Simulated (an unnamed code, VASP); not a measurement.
## Two plane-wave programs on InTe4

Contents of INCAR:

```
  ALGO = Normal
  EDIFF = 1E-6
  EDIFFG = -0.01
  ENCUT = 600
  GGA = PE
  IBRION = 2
  ISIF = 3
  ISMEAR = 0
  LASPH = True
  LCHARG = False
  LREAL = False
  LWAVE = False
  NELM = 100
  NSW = 100
  PREC = Accurate
  SIGMA = 0.1
```

Contents of KPOINTS:

```
k-points
0
Gamma
  6 6 6
```

The input POSCAR:

```
InTe4
1.0
    5.8493716000      0.0000000000      0.0000000000
    0.0000000000      5.8493716000      0.0000000000
    0.0000000000      0.0000000000      5.8493716000
In Te
1 4
Direct
    0.5000000000      0.5000000000      0.5000000000
    0.5000000000      0.0000000000      0.0000000000
    0.0000000000      0.5000000000      0.0000000000
    0.0000000000      0.0000000000      0.5000000000
    0.0000000000      0.0000000000      0.0000000000
```

Input for the unnamed code:

```yaml
crystal:
  lattice:
    - [5.8493716, 0.0, 0.0]
    - [0.0, 5.8493716, 0.0]
    - [0.0, 0.0, 5.8493716]
  atoms:
    - { symbol: In, position: [0.5, 0.5, 0.5] }
    - { symbol: Te, position: [0.5, 0.0, 0.0] }
    - { symbol: Te, position: [0.0, 0.5, 0.0] }
    - { symbol: Te, position: [0.0, 0.0, 0.5] }
    - { symbol: Te, position: [0.0, 0.0, 0.0] }
basis:
  ecutwfc: 420
kpoints:
  mp_grid: { grid: [6, 6, 6] }
hamiltonian:
  xc: pbe
scf:
  occupations: { method: gaussian, width: 0.1 }
output:
  forces: true
  stress: true
  eigenvalues: true
relax:
  adjacent_minimum: "off"
  f_tol: 0.01
  max_steps: 80
  cell: { stress_tol: 0.05 }
```

Alike in both runs: task relaxation of cell and atoms; functional PBE; k mesh 6 × 6 × 6; occupations gaussian, width 0.1 eV; no spin polarisation.

```csv
,VASP,unnamed code
version,VASP 6.6.1,unnamed code
potentials or method,"VASP PAW PBE potentials, release 64 (In_d, Te)","scalar-relativistic, plane waves, PAW"
plane-wave cutoff (eV),600,420
valence electrons in the cell,37,77
```

|  | VASP | unnamed code | unnamed code less VASP |
| --- | --- | --- | --- |
| gap on the k mesh at the Fermi level, each at its own relaxed structure (eV) | none | none | - |
| relaxed volume (Å³/atom) | 39.91 | 39.97 | +0.062 |
| relaxed length of the cell vector where the two differ most in proportion (Å) | 5.843 | 5.846 | +0.0030 |

A gap of «none» marks a metal or a gap that the smearing closes. VASP's potentials hold 37 valence electrons a cell and the unnamed code's 77, so a difference there can come from the potentials and not from the codes.

Neither program's run includes spin-orbit coupling.

Time and hardware:

- unnamed code: 18 s of wall time on 1 thread of an Intel Xeon 6975P-C (Granite Rapids), started by `dft run input.yaml --threads 1 --pin off --max-ram 2560MiB --backend cpu --events-out ev --progress --plain --runs-dir out`.

Each run was timed once on a shared host, so it is rough. The unnamed code's time covers its whole relaxation, of 3 steps. The unnamed code was a development build.
